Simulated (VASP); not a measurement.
A run of VASP 6.6.1 is set up as follows.

Contents of INCAR:

```
SYSTEM = La8O11
PREC     = Accurate       ! precision mode
ENCUT    = 520            ! plane-wave cutoff, eV
EDIFF    = 1E-7           ! SCF threshold, eV
ISMEAR   = 0              ! smearing method
SIGMA    = 0.05           ! smearing width, eV
LREAL    = .False.        ! projectors in reciprocal space
LASPH    = .True.         ! aspherical terms in the spheres
NELM     = 200            ! most SCF steps
ALGO     = Normal         ! electronic algorithm
ISIF     = 2              ! what is computed and relaxed
LWAVE    = .False.        ! write WAVECAR
LCHARG   = .False.        ! write CHGCAR
GGA      = PS             ! functional
IBRION   = 2              ! ionic algorithm
NSW      = 60             ! ionic steps
EDIFFG   = -0.02          ! ionic threshold
NELECT   = 152.0        
GGA_COMPAT= .False.      
NELMIN   = 4            
LMAXMIX  = 6              ! l up to which the mixer works
KPAR     = 4
```

The input KPOINTS:

```
Automatic mesh
0
Gamma
  3 3 2
  0 0 0
```

File POSCAR:

```
La8O11
1.0
   12.5335600000      0.0000000000      0.0000000000
   -3.1333900000      5.4271910000      0.0000000000
    0.0000000000      0.0000000000      6.5995320000
La O
8 11
Direct
    0.1666666667      0.6666666667      0.2500000000
    0.3333333333      0.3333333333      0.2500000000
    0.1666666667      0.6666666667      0.7500000000
    0.3333333333      0.3333333333      0.7500000000
    0.6666666667      0.6666666667      0.2500000000
    0.8333333333      0.3333333333      0.2500000000
    0.6666666667      0.6666666667      0.7500000000
    0.8333333333      0.3333333333      0.7500000000
    0.0000000000      0.5080140000      0.0000000000
    0.2540070000      0.0000000000      0.0000000000
    0.2459930000      0.4919860000      0.5000000000
    0.0000000000      0.5080140000      0.5000000000
    0.2540070000      0.0000000000      0.5000000000
    0.7459930000      0.4919860000      0.0000000000
    0.5000000000      0.5080140000      0.0000000000
    0.7540070000      0.0000000000      0.0000000000
    0.7459930000      0.4919860000      0.5000000000
    0.5000000000      0.5080140000      0.5000000000
    0.7540070000      0.0000000000      0.5000000000
```

Potentials or basis: VASP PAW PBE potentials, release 64 (La, O).

The run is started by

```sh
$ cat potpaw_PBE.64/La/POTCAR potpaw_PBE.64/O/POTCAR > POTCAR
$ mpirun -np 4 vasp_std > vasp.out
```

**Question.** Estimate the energy gained by relaxing.

**Answer.** 72.0 meV/atom.

Step by step:
```
step  energy change (eV)  largest force (eV/Å)  pressure (GPa)
   1              0.0000                2.3627           -8.20
   2             -1.2011                0.5924           -6.42
   3             -1.2026                0.5745           -6.50
   4             -1.2718                0.4615           -6.35
   5             -1.2786                0.4502           -6.28
   6             -1.3148                0.3446           -6.15
   7             -1.3199                0.3245           -6.08
   8             -1.3495                0.1641           -6.12
   9             -1.3578                0.1273           -6.15
  10             -1.3622                0.0962           -6.18
  11             -1.3623                0.0969           -6.19
  12             -1.3642                0.0497           -6.20
  13             -1.3649                0.0953           -6.21
  14             -1.3661                0.0428           -6.24
  15             -1.3663                0.0442           -6.26
  16             -1.3666                0.0345           -6.25
  17             -1.3666                0.0342           -6.25
  18             -1.3669                0.0257           -6.25
  19             -1.3672                0.0179           -6.24
```

Caveat: the k points lie up to 0.48 Å⁻¹ apart; the cell carries a net charge on a neutralising background, which shifts energy and pressure; the cell is charged against a uniform background, so pressure and absolute levels hang on convention; the PAW data sets were made with another functional, which shifts forces and pressure a little.

Cost: the PBEsol relaxation behind this (19 atoms in its input) took 71 min on 4 MPI ranks of Intel Xeon Platinum 8488C (Sapphire Rapids). The host was shared with other jobs.
